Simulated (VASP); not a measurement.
Set up this calculation in VASP 6.6.1, as the native input.

| Quantity | Value |
| --- | --- |
| Task | relaxation of cell and atoms |
| Functional | revPBE |
| Potentials or basis | VASP PAW PBE potentials, release 64 (Cs_sv, Br) |
| Cutoff | 650 eV |
| k mesh | 7 × 7 × 7 |
| Occupations | gaussian, width 0.03 eV |
| Spin | no spin polarisation |
| Tolerance level | standard |
| Purpose | cell |
| Passes | 3 |
| Further INCAR settings | ALGO = Normal; EDIFF = 1e-07 |

CsBr:

```
Cs Br
1.0
     4.35427    0.00000    0.00000
     0.00000    4.35427    0.00000
     0.00000    0.00000    4.35427
Cs Br
1 1
Direct
  0.00000 0.00000 0.00000
  0.50000 0.50000 0.50000
```

The input as run:

POSCAR

```
CsBr
1.0
    4.3542695596      0.0000000000      0.0000000000
    0.0000000000      4.3542695596      0.0000000000
    0.0000000000      0.0000000000      4.3542695596
Cs Br
1 1
Direct
    0.0000000000      0.0000000000      0.0000000000
    0.5000000000      0.5000000000      0.5000000000
```

INCAR.step1

```
SYSTEM = CsBr
GGA = RE ; ISMEAR = 0
SIGMA = 0.03 ; LWAVE = .False.
LCHARG = .False. ; NSW = 80
PREC = Accurate ; LASPH = .True.
LREAL = .False. ; ALGO = Normal
EDIFF = 1E-7 ; NELM = 120
GGA_COMPAT = .False. ; IBRION = 2
ISIF = 3 ; EDIFFG = -0.002
NELMIN = 4 ; ENCUT = 650
EFERMI = MIDGAP ; POTIM = 0.5
```

INCAR.step4

```
SYSTEM = CsBr
GGA = RE ; ISMEAR = 0
SIGMA = 0.03 ; LWAVE = .False.
LCHARG = .False. ; PREC = Accurate
LASPH = .True. ; LREAL = .False.
ALGO = Normal ; EDIFF = 1E-7
NELM = 120 ; GGA_COMPAT = .False.
ISIF = 2 ; ENCUT = 650
EFERMI = MIDGAP
```

KPOINTS

```
Automatic mesh
0
Gamma
  7 7 7
  0 0 0
```

Potentials or basis: VASP PAW PBE potentials, release 64 (Cs_sv, Br).

The run is started by

```sh
$ cat potpaw_PBE.64/Cs_sv/POTCAR potpaw_PBE.64/Br/POTCAR > POTCAR
$ cp INCAR.step1 INCAR
$ cp POSCAR.step1 POSCAR
$ mpirun -np 1 vasp_std > vasp.out
$ cp CONTCAR POSCAR
$ mpirun -np 1 vasp_std > vasp.out
$ cp CONTCAR POSCAR
$ mpirun -np 1 vasp_std > vasp.out
$ cp CONTCAR POSCAR
$ cp INCAR.step4 INCAR
$ mpirun -np 1 vasp_std > vasp.out
```

It gave:

```yaml
Relaxed_volume: 46.87 Å³/atom
Relaxed_cell: a = 4.543 Å, b = 4.543 Å, c = 4.543 Å, α = 90.00°, β = 90.00°, γ = 90.00°
Space_group_after_relaxing_to_0.1_Å: Pm-3m (No. 221)
Energy_gained_by_relaxing: 23.2 meV/atom
Ionic_steps: 8
Pressure_after_relaxing: 0.0 GPa
Band_gap_on_the_k_mesh: 4.17 eV (least direct gap 4.20 eV)
```

Caveat: the PAW data sets were made with another functional, which shifts forces and pressure a little; spin-orbit coupling is left out, which moves the levels of the heavy elements; an odd mesh through Γ misses points on the zone boundary, where band edges can lie.

Wall time 80 s on 1 thread of Intel(R) Xeon(R) 6975P-C (Granite Rapids), on a shared host, peak memory 0.25 GiB.
